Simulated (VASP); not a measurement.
# InSb (Imm2) in VASP: relaxation of the atoms with LDA

Aim: the relaxation of the atoms of InSb with LDA.

Program: VASP 6.6.1. These are calculated values, not measurements. Logs are shortened: lines on timing, memory, paths and dates and some standing lists are left out, and cuts for length are marked.

### Step 1. The cell of the first run

It takes space group Imm2 (No. 44, orthorhombic). Conventional cell: a = 4.534 Å, b = 4.607 Å, c = 6.515 Å, α = 90.00°, β = 90.00°, γ = 90.00°. In (site symmetry mm2) has 4 Sb at 2.79 to 2.82 Å within 3.7 Å. Within 3.7 Å of Sb (site symmetry mm2) lie 4 In at 2.79 to 2.82 Å.

### Step 2. Relaxation of the atoms, LDA (strained cell)

INCAR

```
SYSTEM = InSb
ALGO     = Normal         ! electronic algorithm
EDIFF    = 1E-7           ! SCF threshold, eV
EDIFFG   = -0.002         ! ionic threshold
ENCUT    = 450            ! plane-wave cutoff, eV
GGA_COMPAT= .FALSE.      
IBRION   = 2              ! ionic algorithm
ISIF     = 2              ! what is computed and relaxed
ISMEAR   = 0              ! smearing method
LASPH    = .TRUE.         ! aspherical terms in the spheres
LCHARG   = .FALSE.        ! write CHGCAR
LREAL    = .FALSE.        ! projectors in reciprocal space
LWAVE    = .FALSE.        ! write WAVECAR
NELM     = 120            ! most SCF steps
NELMIN   = 4            
NSW      = 60             ! ionic steps
PREC     = Accurate       ! precision mode
SIGMA    = 0.1            ! smearing width, eV
```

KPOINTS

```
k-points
0
G
  10 10 10
  0 0 0
```

POSCAR

```
InSb
1.0
   -0.0258019821      3.2316982542      3.2575002363
    3.2316982542     -0.0258019821      3.2575002363
    3.2058962722      3.2058962722      0.0000000000
In Sb
1 1
Direct
    0.0000000000      0.0000000000      0.0000000000
    0.2500000000      0.2500000000      0.2500000000
```

Potentials or basis: VASP PAW LDA potentials, release 64 (In_d, Sb).

Launch:

```bash
cat potpaw_LDA.64/In_d/POTCAR potpaw_LDA.64/Sb/POTCAR > POTCAR
mpirun -np 1 vasp_std > vasp.out
```

OUTCAR:

```text
SYSTEM = InSb
   EDIFF = 1E-7
   EDIFFG = -0.002
   ENCUT = 450
   IBRION = 2
   ISIF = 2
   ISMEAR = 0
   LASPH = .TRUE.
   LREAL = .FALSE.
   NELM = 120
   NELMIN = 4
   NSW = 60
   PREC = Accurate

 ion  position               nearest neighbor table
   1  0.000  0.000  0.000-   2 2.79   2 2.79   2 2.82   2 2.82
   2  0.250  0.250  0.250-   1 2.79   1 2.79   1 2.82   1 2.82

  LATTYP: Found a body centered orthorhombic cell.
 ALAT       =     4.5338219877
 B/A-ratio  =     1.0160965795
 C/A-ratio  =     1.4369775634

  Lattice vectors:

 A1 = (   0.0258019821,  -3.2316982542,  -3.2575002363)
 A2 = (  -0.0258019820,   3.2316982543,  -3.2575002363)
 A3 = (   3.2316982542,  -0.0258019821,   3.2575002363)

Analysis of symmetry for initial positions (statically):
=====================================================================
 Subroutine PRICEL returns:
 Original cell was already a primitive cell.

 Routine SETGRP: Setting up the symmetry group for a
 body centered orthorhombic supercell.

 Subroutine GETGRP returns: Found  4 space group operations
 (whereof  4 operations were pure point group operations)
 out of a pool of  8 trial point group operations.

The static configuration has the point symmetry C_2v.

Analysis of symmetry for dynamics (positions and initial velocities):
=====================================================================
 Subroutine PRICEL returns:
 Original cell was already a primitive cell.

 Routine SETGRP: Setting up the symmetry group for a
 body centered orthorhombic supercell.

 Subroutine GETGRP returns: Found  4 space group operations
 (whereof  4 operations were pure point group operations)
 out of a pool of  8 trial point group operations.

The dynamic configuration has the point symmetry C_2v.

 Subroutine INISYM returns: Found  4 space group operations
 (whereof  4 operations are pure point group operations),
 and found     1 'primitive' translations

----------------------------------------------------------------------------------------

                                     Primitive cell

  volume of cell :      68.0375

  direct lattice vectors                    reciprocal lattice vectors
    -0.025801982  3.231698254  3.257500236    -0.153491931  0.153491931  0.153491931
     3.231698254 -0.025801982  3.257500236     0.153491931 -0.153491931  0.153491931
     3.205896272  3.205896272  0.000000000     0.155962626  0.155962626 -0.153491931

  length of vectors
     4.588665071  4.588665071  4.533821988     0.265855822  0.265855822  0.268716307
[... 104 lines left out ...]
  Thomas-Fermi vector in A             =   2.185976
   LORBIT       =      0    0 simple, 1 ext, 2 COOP (PROOUT), +10 PAW based schemes
   GGA     = CA    functional components
   LHFCALC =     F    Hartree Fock is set to
   AEXX    =    0.0000 exact exchange contribution
   IVDW    =     0    specifies the selected vdW correction
   LEPSILON=     F    determine dielectric tensor
   LRPA    =     F    only Hartree local field effects (RPA)
 conjugate gradient relaxation of ions
 non-spin polarized calculation
 Gauss-broadening in eV      SIGMA  =   0.10
  energy-cutoff  :      450.00
  volume of cell :       68.04
 maximum number of plane-waves:      1487
   NGX = 15   NGY = 15   NGZ = 15

--------------------------------------- Ionic step        1  -------------------------------------------

 number of electron      18.0000008 magnetization

 Free energy of the ion-electron system (eV)
  ---------------------------------------------------
  ext. energy  EPLUGINS =         0.00000000
  ---------------------------------------------------
  free energy    TOTEN  =        -8.21184581 eV

  energy without entropy =       -8.21165701  energy(sigma->0) =       -8.21175141

------------------------ aborting loop because EDIFF is reached ----------------------------------------

  FORCE on cell =-STRESS in cart. coord.  units (eV):
  Direction    XX          YY          ZZ          XY          YZ          ZX
  --------------------------------------------------------------------------------------
  -------------------------------------------------------------------------------------
  Total       -0.1874624     -0.1874624     -0.2894487      0.3232954      0.0000000      0.0000000
  in kB       -4.4144470     -4.4144470     -6.8160662      7.6131042      0.0000000      0.0000000
  external PRESSURE =      -5.2149867 kB  Pullay stress =       0.0000000 kB
[... 59 lines left out ...]
--------------------------------------- Ionic step        3  -------------------------------------------

 number of electron      18.0000006 magnetization

 Free energy of the ion-electron system (eV)
  ---------------------------------------------------
  ext. energy  EPLUGINS =         0.00000000
  ---------------------------------------------------
  free energy    TOTEN  =        -8.21285955 eV

  energy without entropy =       -8.21268408  energy(sigma->0) =       -8.21277182

 E-fermi :   4.9385     XC(G=0):  -8.9901

 val. band max:        4.8564129666   @ k =   0.0000   0.0000   0.0000
 cond. band min:       4.9531461292   @ k =   0.0000   0.0000   0.0000
 fundamental gap:      0.0967331625
 Fermi energy:         4.9385319762

 k-point     1 :       0.0000    0.0000    0.0000
  band No.  band energies     occupation
      1      -9.6751      2.00000
      2      -9.6739      2.00000
      3      -9.6734      2.00000
      4      -9.5875      2.00000
      5      -9.5868      2.00000
      6      -5.8857      2.00000
      7       4.5048      2.00000
      8       4.8397      1.83782
      9       4.8564      1.75450
     10       4.9531      0.83626
     11       7.7270      0.00000
     12       7.8096      0.00000
     13       7.8480      0.00000
[... 354 lines left out ...]
  band No.  band energies     occupation
      1      -9.7398      2.00000
      2      -9.6404      2.00000
      3      -9.6394      2.00000
      4      -9.6004      2.00000
      5      -9.5812      2.00000
      6      -4.5301      2.00000
      7      -0.1799      2.00000
      8       2.6720      2.00000
      9       3.0691      2.00000
     10       6.3973      0.00000
     11       7.0539      0.00000
     12      10.6434      0.00000
     13      11.1990      0.00000

 [... further k-points ...]

------------------------ aborting loop because EDIFF is reached ----------------------------------------

  FORCE on cell =-STRESS in cart. coord.  units (eV):
  Direction    XX          YY          ZZ          XY          YZ          ZX
  --------------------------------------------------------------------------------------
  -------------------------------------------------------------------------------------
  Total       -0.1916271     -0.1916271     -0.2934442      0.1965443      0.0000000      0.0000000
  in kB       -4.5125188     -4.5125188     -6.9101553      4.6283117      0.0000000      0.0000000
  external PRESSURE =      -5.3117310 kB  Pullay stress =       0.0000000 kB
[... 17 lines left out ...]
  FREE ENERGIE OF THE ION-ELECTRON SYSTEM (eV)
  ---------------------------------------------------
  free  energy   TOTEN  =        -8.2128595516 eV

  energy  without entropy=       -8.2126840832  energy(sigma->0) =       -8.21277182

 reached required accuracy - stopping structural energy minimisation
```

OSZICAR:

```text
N       E                     dE             d eps       ncg     rms          rms(c)
DAV:   1     0.106913708636E+03    0.10691E+03   -0.73860E+03  4446   0.124E+03
DAV:   2    -0.101378818395E+01   -0.10793E+03   -0.10551E+03  4691   0.293E+02
DAV:   3    -0.816621448111E+01   -0.71524E+01   -0.71064E+01  5776   0.849E+01
[... 19 lines left out ...]
DAV:   1    -0.821275536127E+01   -0.19985E-04   -0.53375E-02  4981   0.161E+00    0.478E-02
DAV:   2    -0.821285922314E+01   -0.10386E-03   -0.10785E-03  6394   0.338E-01    0.135E-02
DAV:   3    -0.821285972093E+01   -0.49780E-06   -0.11254E-05  5900   0.343E-02    0.120E-02
DAV:   4    -0.821285956059E+01    0.16034E-06   -0.74119E-07  6135   0.120E-02    0.387E-03
DAV:   5    -0.821285955157E+01    0.90274E-08   -0.49858E-08  2578   0.355E-03
   3 F= -.82128596E+01 E0= -.82127718E+01  d E =-.101375E-02
```

CONTCAR:

```text
InSb
   1.00000000000000
    -0.0258019821000000    3.2316982541999999    3.2575002362999999
     3.2316982541999999   -0.0258019821000000    3.2575002362999999
     3.2058962722000000    3.2058962722000000    0.0000000000000000
  In              Sb
     1     1
Direct
     0.9986668922532085    0.9986668922532085    0.0013331077467915
     0.2513331077467915    0.2513331077467915    0.2486668922532085

  0.00000000E+00  0.00000000E+00  0.00000000E+00
  0.00000000E+00  0.00000000E+00  0.00000000E+00
```

Wall time 3.9 min (1 thread of Intel Xeon 8259CL, shared host); peak memory 0.27 GiB.

What came out:

- Free energy: -8.2129 eV
- Energy gained by relaxing: 0.5 meV/atom
- Ionic steps: 3
- Pressure after relaxing: -0.5 GPa
- Band gap on the k mesh: 0.10 eV

The path:
```tsv
step	energy change (eV)	largest force (eV/Å)	pressure (GPa)
1	0.0000	0.1169	-0.52
2	-0.0009	0.0410	-0.53
3	-0.0010	0.0004	-0.53
```

Final structure:
```
In Sb
1.0
    -0.02580    3.23170    3.25750
     3.23170   -0.02580    3.25750
     3.20590    3.20590    0.00000
In Sb
1 1
Direct
  0.99867 0.99867 0.00133
  0.25133 0.25133 0.24867
```

Levels at points of the mesh, in eV from the valence-band top:
| k point | band 6 | band 7 | band 8 | band 9 | band 10 | band 11 | band 12 | band 13 |
| --- | --- | --- | --- | --- | --- | --- | --- | --- |
| (0.00, 0.00, 0.00) | -10.74 | -0.35 | -0.02 | 0.00 | 0.10 | 2.87 | 2.95 | 2.99 |
| (0.50, 0.00, 0.00) | -9.40 | -5.66 | -1.01 | -0.90 | 0.51 | 3.80 | 3.85 | 6.00 |
| (0.50, 0.50, 0.00) | -8.78 | -5.97 | -2.29 | -2.14 | 1.20 | 1.42 | 8.03 | 8.09 |
| (0.00, 0.00, 0.50) | -9.35 | -5.63 | -1.02 | -1.02 | 0.38 | 3.75 | 3.77 | 5.93 |
| (0.50, 0.00, 0.50) | -8.76 | -5.94 | -2.26 | -2.26 | 1.26 | 1.26 | 8.04 | 8.05 |

Caveat: the cell differs from its parent crystal (strained cell); spin-orbit coupling is left out, which moves the levels of the heavy elements. A k mesh can miss the band edges.
